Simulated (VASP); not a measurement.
# SbP (P4/mmm) in VASP: further runs

Runs on SbP. Level: r2SCAN. Tasks: single point, relaxation of cell and atoms.

All numbers are computed with VASP 6.6.1; they aren't measurements. Logs are shortened: lines on timing, memory, paths and dates and some standing lists are left out, and cuts for length are marked.

## (1) The cell of the first run

The structure is tetragonal, space group P4/mmm (No. 123). Conventional cell: a = 3.483 Å, b = 3.483 Å, c = 3.390 Å, α = 90.00°, β = 90.00°, γ = 90.00°. Within 3.9 Å of Sb (site symmetry 4/mmm) lie 8 P at 2.99 Å and 6 Sb at 3.39 to 3.48 Å. Within 3.9 Å of P (site symmetry 4/mmm) lie 8 Sb at 2.99 Å and 6 P at 3.39 to 3.48 Å.

## (2) Single point, r2SCAN

File POSCAR:

```
SbP
1.0
    3.4830561628      0.0000000000      0.0000000000
    0.0000000000      3.4830561628      0.0000000000
    0.0000000000      0.0000000000      3.3902637242
Sb P
1 1
Direct
    0.5000000000      0.5000000000      0.5000000000
    0.0000000000      0.0000000000      0.0000000000
```

File INCAR.step1:

```
SYSTEM = SbP
PREC = Accurate ; ENCUT = 520
ISMEAR = 0 ; SIGMA = 0.1
LREAL = .False. ; LASPH = .True.
NELM = 80 ; NBANDS = 12
GGA = PE ; ALGO = Normal
EDIFF = 1E-4 ; LWAVE = .True.
LCHARG = .False.
```

File INCAR.step2:

```
SYSTEM = SbP
PREC = Accurate ; ENCUT = 520
EDIFF = 1E-7 ; ISMEAR = 0
SIGMA = 0.1 ; LREAL = .False.
LASPH = .True. ; NELM = 80
ALGO = Normal ; ISIF = 2
LWAVE = .False. ; LCHARG = .False.
METAGGA = R2SCAN ; LMIXTAU = .True.
NBANDS = 12 ; ISTART = 1
```

File KPOINTS:

```
Automatic mesh
0
Gamma
  6 6 4
  0 0 0
```

Potentials or basis: VASP PAW PBE potentials, release 64 (Sb, P).

Command:

```console
$ cat potpaw_PBE.64/Sb/POTCAR potpaw_PBE.64/P/POTCAR > POTCAR
$ cp INCAR.step1 INCAR
$ mpirun -np 1 vasp_std > vasp.out
$ cp INCAR.step2 INCAR
$ mpirun -np 1 vasp_std > vasp.out
```

OUTCAR:

```text
SYSTEM = SbP
   PREC = Accurate
   ENCUT = 520
   EDIFF = 1E-7
   ISMEAR = 0
   LREAL = .False.
   LASPH = .True.
   NELM = 80
   ISIF = 2
   METAGGA = R2SCAN
   ISTART = 1

 ion  position               nearest neighbor table
   1  0.500  0.500  0.500-   2 2.99   2 2.99   2 2.99   2 2.99   2 2.99   2 2.99   2 2.99   2 2.99

   2  0.000  0.000  0.000-   1 2.99   1 2.99   1 2.99   1 2.99   1 2.99   1 2.99   1 2.99   1 2.99

  LATTYP: Found a simple tetragonal cell.
 ALAT       =     3.4830561628
 C/A-ratio  =     0.9733589026

  Lattice vectors:

 A1 = (   3.4830561628,   0.0000000000,   0.0000000000)
 A2 = (   0.0000000000,   3.4830561628,   0.0000000000)
 A3 = (   0.0000000000,   0.0000000000,   3.3902637242)

Analysis of symmetry for initial positions (statically):
=====================================================================
 Subroutine PRICEL returns:
 Original cell was already a primitive cell.

 Routine SETGRP: Setting up the symmetry group for a
 simple tetragonal supercell.

 Subroutine GETGRP returns: Found 16 space group operations
 (whereof 16 operations were pure point group operations)
 out of a pool of 16 trial point group operations.

The static configuration has the point symmetry D_4h.

Analysis of symmetry for dynamics (positions and initial velocities):
=====================================================================
 Subroutine PRICEL returns:
 Original cell was already a primitive cell.

 Routine SETGRP: Setting up the symmetry group for a
 simple tetragonal supercell.

 Subroutine GETGRP returns: Found 16 space group operations
 (whereof 16 operations were pure point group operations)
 out of a pool of 16 trial point group operations.

The dynamic configuration has the point symmetry D_4h.

 Subroutine INISYM returns: Found 16 space group operations
 (whereof 16 operations are pure point group operations),
 and found     1 'primitive' translations

----------------------------------------------------------------------------------------

                                     Primitive cell

  volume of cell :      41.1296

  direct lattice vectors                    reciprocal lattice vectors
     3.483056163  0.000000000  0.000000000     0.287104185  0.000000000  0.000000000
     0.000000000  3.483056163  0.000000000     0.000000000  0.287104185  0.000000000
     0.000000000  0.000000000  3.390263724     0.000000000  0.000000000  0.294962304

  length of vectors
     3.483056163  3.483056163  3.390263724     0.287104185  0.287104185  0.294962304

  position of ions in fractional coordinates (direct lattice)
     0.500000000  0.500000000  0.500000000
     0.000000000  0.000000000  0.000000000

  ion indices of the primitive-cell ions
   primitive index   ion index
                 1           1
                 2           2

----------------------------------------------------------------------------------------

 KPOINTS: Automatic mesh

Automatic generation of k-mesh.
 Grid dimensions read from file:
 generate k-points for:    6    6    4

 Generating k-lattice:

  Cartesian coordinates                     Fractional coordinates (reciprocal lattice)
     0.047850697  0.000000000  0.000000000     0.166666667  0.000000000  0.000000000
     0.000000000  0.047850697  0.000000000     0.000000000  0.166666667  0.000000000
     0.000000000  0.000000000  0.073740576     0.000000000  0.000000000  0.250000000

  Length of vectors
     0.047850697  0.047850697  0.073740576

  Shift w.r.t. Gamma in fractional coordinates (k-lattice)
     0.000000000  0.000000000  0.000000000

 Subroutine IBZKPT returns following result:
 ===========================================

 Found     30 irreducible k-points:

 Following reciprocal coordinates:
            Coordinates               Weight
  0.000000  0.000000  0.000000      1.000000
  0.166667  0.000000  0.000000      4.000000
  0.333333  0.000000  0.000000      4.000000
  0.500000  0.000000  0.000000      2.000000
  0.166667  0.166667  0.000000      4.000000
  0.333333  0.166667  0.000000      8.000000
[... 16 lines left out ...]
  0.333333  0.000000  0.500000      4.000000
  0.500000  0.000000  0.500000      2.000000
 [... further k-points ...]
   k-points           NKPTS =     30   k-points in BZ     NKDIM =     30   number of bands    NBANDS=     12
   number of dos      NEDOS =    301   number of ions     NIONS =      2
   total plane-waves  NPLWV =  21952
   dimension x,y,z NGX =    28 NGY =   28 NGZ =   28
   dimension x,y,z NGXF=    56 NGYF=   56 NGZF=   56
   ions per type =               1   1
   NGX,Y,Z   is equivalent  to a cutoff of  13.36, 13.36, 13.73 a.u.
   NGXF,Y,Z  is equivalent  to a cutoff of  26.73, 26.73, 27.46 a.u.
 SYSTEM =  SbP
   PREC   = accura    normal or accurate (medium, high low for compatibility)
   ISTART =      1    job   : 0-new  1-cont  2-samecut
   ICHARG =      0    charge: 1-file 2-atom 10-const
   ISPIN  =      1    spin polarized calculation?
   LNONCOLLINEAR =      F non collinear calculations
   LSORBIT =      F    spin-orbit coupling
   LASPH  =      T    aspherical Exc in radial PAW
   ENCUT  =  520.0 eV  38.22 Ry    6.18 a.u.   6.48  6.48  6.30*2*pi/ulx,y,z
   NELM   =     80;   NELMIN=  2; NELMDL=  0     # of ELM steps
   EDIFF  = 0.1E-06   stopping-criterion for ELM
   LREAL  =      F    real-space projection
   EDIFFG = 0.1E-05   stopping-criterion for IOM
   NSW    =      0    number of steps for IOM
   IBRION =     -1    ionic relax: 0-MD 1-quasi-New 2-CG
   NFREE  =      0    steps in history (QN), initial steepest desc. (CG)
   ISIF   =      2    stress and relaxation
   ISYM   =      2    0-nonsym 1-usesym 2-fastsym
   POTIM  = 0.5000    time-step for ionic-motion
   TEBEG  =    0.0;   TEEND  =   0.0 temperature during run
   PSTRESS=    0.0 pullay stress
   NELECT =      10.0000    total number of electrons
   NUPDOWN=      -1.0000    fix difference up-down
   EMIN   =  10.00;   EMAX   =-10.00  energy-range for DOS
   EFERMI =   0.00;   METHOD = LEGACY
   ISMEAR =     0;   SIGMA  =   0.10  broadening in eV -4-tet -1-fermi 0-gaus
   EFERMI_NEDOS =   21; number of points for ismear=-14 and -15
   IALGO  =     38    algorithm
   IMIX   =      4    mixing-type and parameters
     AMIX     =   0.40;   BMIX     =  1.00
     AMIX_MAG =   1.60;   BMIX_MAG =  1.00
  volume/ion in A,a.u.               =      20.56       138.78
  Fermi-wavevector in a.u.,A,eV,Ry     =   1.021778  1.930881 14.204903  1.044031
  Thomas-Fermi vector in A             =   2.155422
   LORBIT       =      0    0 simple, 1 ext, 2 COOP (PROOUT), +10 PAW based schemes
   METAGGA = R2SCAN    functional components
   LHFCALC =     F    Hartree Fock is set to
   AEXX    =    0.0000 exact exchange contribution
   IVDW    =     0    specifies the selected vdW correction
   LEPSILON=     F    determine dielectric tensor
   LRPA    =     F    only Hartree local field effects (RPA)
 non-spin polarized calculation
 Gauss-broadening in eV      SIGMA  =   0.10
  energy-cutoff  :      520.00
  volume of cell :       41.13
 maximum number of plane-waves:      1140
 NGX is ok and might be reduce to    28

 number of electron      10.0000000 magnetization

 Free energy of the ion-electron system (eV)
  ---------------------------------------------------
  ext. energy  EPLUGINS =         0.00000000
  ---------------------------------------------------
  free energy    TOTEN  =       -33.41512657 eV

  energy without entropy =      -33.40815058  energy(sigma->0) =      -33.41163858

 E-fermi :   8.8687     XC(G=0): -11.3073

 val. band max:        8.7689364775   @ k =   0.0000   0.0000   0.5000
 cond. band min:       8.8699063826   @ k =   0.3333   0.1667   0.5000
 fundamental gap:      0.1009699051
 Fermi energy:         8.8686633967

 k-point     1 :       0.0000    0.0000    0.0000
  band No.  band energies     occupation
      1      -5.9502      2.00000
      2       3.4929      2.00000
      3       6.2561      2.00000
      4       6.2561      2.00000
      5       6.8009      2.00000
      6      12.2797      0.00000
      7      12.5159      0.00000
      8      15.3387      0.00000
      9      15.3387      0.00000
     10      15.5187      0.00000
     11      20.2088      0.00000
     12      20.7009      0.00000

 k-point     2 :       0.1667    0.0000    0.0000
  band No.  band energies     occupation
      1      -5.6009      2.00000
      2       1.9909      2.00000
      3       6.6010      2.00000
      4       6.7424      2.00000
      5       7.1375      2.00000
      6      12.7675      0.00000
      7      13.4463      0.00000
      8      14.0623      0.00000
      9      14.4049      0.00000
     10      14.8483      0.00000
     11      20.4861      0.00000
     12      20.6810      0.00000

 k-point     3 :       0.3333    0.0000    0.0000
  band No.  band energies     occupation
      1      -4.5640      2.00000
      2      -0.5389      2.00000
      3       7.5901      2.00000
      4       7.7729      2.00000
      5       8.0929      2.00000
      6      11.5191      0.00000
      7      11.7789      0.00000
      8      12.2799      0.00000
      9      13.6820      0.00000
     10      17.6973      0.00000
     11      18.5134      0.00000
     12      21.4767      0.00000

 k-point     4 :       0.5000    0.0000    0.0000
  band No.  band energies     occupation
      1      -3.1086      2.00000
      2      -2.5645      2.00000
      3       8.6532      1.99769
      4       9.0644      0.00564
      5       9.0718      0.00408
      6       9.7121      0.00000
      7      10.2115      0.00000
      8      10.8369      0.00000
      9      14.7479      0.00000
     10      16.0056      0.00000
     11      21.9315      0.00000
     12      22.9105      0.00000

 k-point     5 :       0.1667    0.1667    0.0000
  band No.  band energies     occupation
      1      -5.2537      2.00000
      2       1.5711      2.00000
      3       4.6994      2.00000
      4       7.4602      2.00000
      5       8.5619      1.99999
      6      11.4038      0.00000
      7      13.8859      0.00000
      8      14.0248      0.00000
      9      14.2036      0.00000
     10      15.8513      0.00000
     11      19.1244      0.00000
     12      19.4569      0.00000
[... 228 lines left out ...]
      1      -2.9562      2.00000
      2      -2.3624      2.00000
      3       8.7233      1.96014
      4       8.7689      1.84156
      5       8.7689      1.84156
      6       9.4301      0.00000
      7      10.3764      0.00000
      8      10.3764      0.00000
      9      14.7406      0.00000
     10      15.9847      0.00000
     11      21.5812      0.00000
     12      23.0425      0.00000

 k-point    22 :       0.1667    0.0000    0.5000
  band No.  band energies     occupation
      1      -2.6602      2.00000
      2      -2.0205      2.00000
      3       5.9819      2.00000
      4       6.8185      2.00000
      5       8.9220      0.45043
      6      10.7215      0.00000
      7      10.8427      0.00000
      8      11.8451      0.00000
      9      15.9952      0.00000
     10      17.7013      0.00000
     11      19.3062      0.00000
     12      20.4520      0.00000

 k-point    23 :       0.3333    0.0000    0.5000
  band No.  band energies     occupation
      1      -1.8701      2.00000
      2      -1.0448      2.00000
      3       3.4802      2.00000
      4       3.9057      2.00000
      5       9.2726      0.00000
      6      11.6296      0.00000
      7      12.2712      0.00000
      8      12.7949      0.00000
      9      16.7986      0.00000
     10      17.2683      0.00000
     11      17.7584      0.00000
     12      18.3343      0.00000

 k-point    24 :       0.5000    0.0000    0.5000
  band No.  band energies     occupation
      1      -1.2442      2.00000
      2      -0.0867      2.00000
      3       2.2584      2.00000
      4       2.2634      2.00000
      5       9.4783      0.00000
      6      12.3291      0.00000
      7      13.1375      0.00000
      8      13.2576      0.00000
      9      15.9156      0.00000
     10      16.4458      0.00000
     11      16.4866      0.00000
     12      17.4793      0.00000

 [... further k-points ...]
[... 5 lines left out ...]
  --------------------------------------------------------------------------------------
  -------------------------------------------------------------------------------------
  Total       -0.0494571     -0.0494571     -0.0814610      0.0000000      0.0000000      0.0000000
  in kB       -1.9265695     -1.9265695     -3.1732615      0.0000000      0.0000000      0.0000000
  external PRESSURE =      -2.3421335 kB  Pullay stress =       0.0000000 kB

 VOLUME and BASIS-vectors are now :
 -----------------------------------------------------------------------------
  energy-cutoff  :      520.00
  volume of cell :       41.13
      direct lattice vectors                 reciprocal lattice vectors
     3.483056163  0.000000000  0.000000000     0.287104185  0.000000000  0.000000000
     0.000000000  3.483056163  0.000000000     0.000000000  0.287104185  0.000000000
     0.000000000  0.000000000  3.390263724     0.000000000  0.000000000  0.294962304

 POSITION                                       TOTAL-FORCE (eV/Angst)
 -----------------------------------------------------------------------------------
      1.74153      1.74153      1.69513         0.000000      0.000000      0.000000
      0.00000      0.00000      0.00000         0.000000      0.000000      0.000000
 -----------------------------------------------------------------------------------
    total drift:                               -0.000000      0.000000     -0.000000

  FREE ENERGIE OF THE ION-ELECTRON SYSTEM (eV)
  ---------------------------------------------------
  free  energy   TOTEN  =       -33.4151265672 eV

  energy  without entropy=      -33.4081505843  energy(sigma->0) =      -33.41163858
```

It took 1.8 min on 1 thread of Intel Xeon 8259CL, shared host; peak memory 0.17 GiB.

Results:

* Free energy: -33.4151 eV
* Pressure: -0.2 GPa
* Band gap on the k mesh: zero (bands 5 and 6 overlap by 4.18 eV)

Levels at points of the mesh, in eV from the Fermi level:
| k point | band 1 | band 2 | band 3 | band 4 | band 5 | band 6 | band 7 | band 8 | band 9 | band 10 |
| --- | --- | --- | --- | --- | --- | --- | --- | --- | --- | --- |
| (0.00, 0.00, 0.00) | -14.82 | -5.38 | -2.61 | -2.61 | -2.07 | 3.41 | 3.65 | 6.47 | 6.47 | 6.65 |
| (0.50, 0.00, 0.00) | -11.98 | -11.43 | -0.22 | 0.20 | 0.20 | 0.84 | 1.34 | 1.97 | 5.88 | 7.14 |
| (0.50, 0.50, 0.00) | -10.28 | -9.21 | -6.68 | -6.68 | 0.88 | 3.89 | 4.81 | 4.81 | 7.36 | 8.08 |
| (0.00, 0.00, 0.50) | -11.82 | -11.23 | -0.15 | -0.10 | -0.10 | 0.56 | 1.51 | 1.51 | 5.87 | 7.12 |
| (0.50, 0.00, 0.50) | -10.11 | -8.96 | -6.61 | -6.61 | 0.61 | 3.46 | 4.27 | 4.39 | 7.05 | 7.58 |
| (0.50, 0.50, 0.50) | -9.14 | -7.13 | -3.56 | -3.37 | -3.37 | -3.31 | -3.09 | -3.09 | 15.38 | 15.38 |

Caveat: the k points lie up to 0.46 Å⁻¹ apart, too coarse for converged energies and pressures of a metal; the PAW data sets were made with another functional, which shifts forces and pressure a little; spin-orbit coupling is left out, which moves the levels of the heavy elements.

(Part 1 of 2 ends here.)

The gap in the log of VASP goes by the Fermi energy; the results here count the filled bands.